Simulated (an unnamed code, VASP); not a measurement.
TaBr4F: VASP beside the unnamed code

```xyz
6
Lattice="0.0000 4.1706 4.1706 4.1706 0.0000 4.1706 4.1706 4.1706 0.0000" Properties=species:S:1:pos:R:3 pbc="T T T"
Ta    2.0853    2.0853    2.0853
Br    3.1313    3.1313    5.2098
Br    3.1313    5.2098    3.1313
Br    5.2098    3.1313    3.1313
Br    5.2098    5.2098    5.2098
F     0.0000    0.0000    0.0000
```

Change from the starting cell: species swapped into the HfTiW4 type (F-43m, No. 216).

Alike in both runs: functional PBE; k mesh 8 × 8 × 8; occupations gaussian, width 0.1 eV; collinear spin.

The unnamed code relaxed the structure, and its values are those at the end. VASP's run is a single point on that final structure, the one shown.

```csv
,VASP,unnamed code
version,VASP 6.6.1,unnamed code
potentials or method,"VASP PAW PBE potentials, release 64 (Ta_pv, Br, F)","scalar-relativistic, plane waves, PAW"
plane-wave cutoff (eV),520,420
valence electrons in the cell,46,48
```

```csv
,VASP,unnamed code,unnamed code less VASP
gap on the k mesh at the Fermi level (eV),none,none,-
pressure (GPa),-0.7,0.0,+0.68
rms of the force components (eV/Å),0.056,0.000,-0.0557
net moment per atom (μB),0.02,0.44,+0.417
size of the moment on the site where the two differ most (μB),0.20,2.25,+2.046
```

The net moments are unlike, so the other rows may belong to different states. Site moments also hang on the region over which each program counts them. A gap of «none» marks a metal or a gap that the smearing closes. VASP's potentials hold 46 valence electrons a cell and the unnamed code's 48, so a difference there can come from the potentials and not from the codes.

Neither program's run includes spin-orbit coupling.

How long it took:

- unnamed code: 5.9 min of wall time on 1 thread of an Intel Xeon at 2.5 GHz (Skylake/Cascade Lake), started by `dft run input.yaml --threads 1 --pin off --max-ram 2560MiB --backend cpu --events-out ev --progress --plain --runs-dir out`.

Each time is that of a single run on a host shared with other jobs, which can slow it. The unnamed code's time covers its whole relaxation, of 4 steps. The unnamed code was a development build. These times show the scale of the cost.
